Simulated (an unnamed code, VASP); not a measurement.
**CaCd3F8: VASP beside the unnamed code**

```
CELL_PARAMETERS angstrom
3.82166 -5.40177 0.00000
3.82166 5.40177 0.00000
0.00000 0.00000 3.81736
ATOMIC_POSITIONS crystal
Cd 0.00000 0.50000 0.00000
Cd 0.50000 0.50000 0.50000
Cd 0.50000 0.00000 0.00000
F 0.37600 0.12568 0.50000
F 0.12568 0.37600 0.50000
F 0.87436 0.12564 0.00000
F 0.62485 0.37515 0.00000
F 0.37515 0.62485 0.00000
F 0.12564 0.87436 0.00000
F 0.87432 0.62400 0.50000
F 0.62400 0.87432 0.50000
Ca 0.00000 0.00000 0.50000
```

Alike in both runs: task single point; functional HSE06; k mesh 2 × 2 × 4; no spin polarisation.

|  | VASP | unnamed code |
| --- | --- | --- |
| version | VASP 6.6.1 | unnamed code |
| potentials or method | VASP PAW PBE potentials, release 64 (Cd, F, Ca_sv) | plane waves, PAW |
| plane-wave cutoff (eV) | 520 | 420 |
| occupations | gaussian, width 0.01 eV | fixed |
| valence electrons in the cell | 102 | 126 |

The unnamed code gave:

* gap on the k mesh at the Fermi level (eV): 5.76
* pressure (GPa): 1.7
* rms of the force components (eV/Å): 0.004

Q: What did VASP give for the same quantities?

A: gap on the k mesh at the Fermi level (eV): 5.71; pressure (GPa): 2.5; rms of the force components (eV/Å): 0.010.

VASP's potentials hold 102 valence electrons a cell and the unnamed code's 126, so a difference there can come from the potentials and not from the codes. The unnamed code's warnings: stress exchange threshold loose, stress scf threshold loose.

The k mesh is coarse, so the values compare programs but aren't converged.

Run times:

|  | VASP | unnamed code |
| --- | --- | --- |
| wall time | not given | 32 s |
| run on | 1 MPI rank | 2 threads |
| processor | Intel Xeon 8481C | AMD EPYC 7R13 (Zen 3) |
| GPUs | 1 NVIDIA H100 GPU | 1 NVIDIA H100 GPU |
| launch command | `mpirun -np 1 vasp_std > vasp.out` | not recorded |

Each time is that of a single run on a host shared with other jobs, which can slow it. A time includes anything else that the run computed. The unnamed code was a development build. These times show the scale of the cost.
